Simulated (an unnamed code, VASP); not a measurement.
**AgI in VASP and in the unnamed code**

INCAR

```
PREC     = Accurate       # precision mode
ENCUT    = 500            # plane-wave cutoff, eV
EDIFF    = 1E-6           # SCF threshold, eV
ISMEAR   = -1             # smearing method
SIGMA    = 0.05           # smearing width, eV
LREAL    = False          # projectors in reciprocal space
LASPH    = True           # aspherical terms in the spheres
NELM     = 120            # most SCF steps
ALGO     = Normal         # electronic algorithm
ISIF     = 2              # what is computed and relaxed
LWAVE    = False          # write WAVECAR
LCHARG   = True           # write CHGCAR
GGA      = CA             # functional
LELF     = True           # ELF
LVHAR    = True         
NBANDS   = 26             # bands
GGA_COMPAT= False
```

The input KPOINTS:

```
regular mesh
0
Gamma
  7 7 4
```

File POSCAR:

```
AgI
1.0
    4.5591937027      0.0000000000      0.0000000000
   -2.2795968513      3.9483775673      0.0000000000
    0.0000000000      0.0000000000      7.4695286806
I Ag
2 2
Direct
    0.3333333333      0.6666666667      0.5000000000
    0.6666666667      0.3333333333      0.0000000000
    0.3333333333      0.6666666667      0.1300000000
    0.6666666667      0.3333333333      0.6300000000
```

File input.yaml:

```yaml
crystal:
  lattice:
    - [4.5591937027, 0.0, 0.0]
    - [-2.2795968513, 3.9483775673, 0.0]
    - [0.0, 0.0, 7.4695286806]
  atoms:
    - { symbol: I, position: [0.3333333333, 0.6666666667, 0.5] }
    - { symbol: I, position: [0.6666666667, 0.3333333333, 0.0] }
    - { symbol: Ag, position: [0.3333333333, 0.6666666667, 0.13] }
    - { symbol: Ag, position: [0.6666666667, 0.3333333333, 0.63] }
kpoints:
  mp_grid: { grid: [7, 7, 4] }
scf:
  occupations: { method: fermi_dirac, width: 0.05 }
hamiltonian:
  xc: lda
  pseudopotentials: { kind: all_electron, lapw: { basis_error: 0.002 } }
output:
  forces: true
  stress: true
  eigenvalues: true
```

Change from the starting cell: volume scaled by 0.98.

Alike in both runs: task single point; functional LDA; k mesh 7 × 7 × 4; occupations fermi-dirac, width 0.05 eV; no spin polarisation.

|  | VASP | unnamed code |
| --- | --- | --- |
| version | VASP 6.6.1 | unnamed code |
| potentials or method | VASP PAW LDA potentials, release 64 (I, Ag), cutoff 500 eV | all-electron LAPW, scalar-relativistic |

The unnamed code gave:

- gap on the k mesh at the Fermi level (eV): 1.09
- least direct gap on the mesh (eV): 1.09
- pressure (GPa): -1.8
- traceless stress, the component that is largest in VASP (GPa): 0.31
- rms of the force components (eV/Å): 0.048

Which values does VASP return?

gap on the k mesh at the Fermi level (eV): 1.13; least direct gap on the mesh (eV): 1.13; pressure (GPa): -1.8; traceless stress, the component that is largest in VASP (GPa): 0.32; rms of the force components (eV/Å): 0.048.

LDA's correlation is that of Perdew and Zunger in VASP and of Perdew and Wang (1992) in the unnamed code. Atom by atom the forces differ by 0.000 eV/Å (rms over components). The unnamed code ran all-electron here, and VASP with PAW potentials.

Spin-orbit coupling is off throughout.

Cost of the runs:

|  | VASP | unnamed code |
| --- | --- | --- |
| wall time | not given | 22 s |
| run on | 1 core | 2 threads |
| processor | AMD EPYC 9R45 (Zen 5) | Intel Xeon Platinum 8375C (Ice Lake) |
| launch command | `mpirun -np 1 vasp_std > vasp.out` | `dft run input.yaml --threads 2 --pin off --max-ram 8192MiB --backend cpu --events-out ev --progress --plain --runs-dir out` |

Each run was timed once on a shared host, so it is rough. A run may also have computed things that aren't shown. The unnamed code was a development build. These times show the scale of the cost.
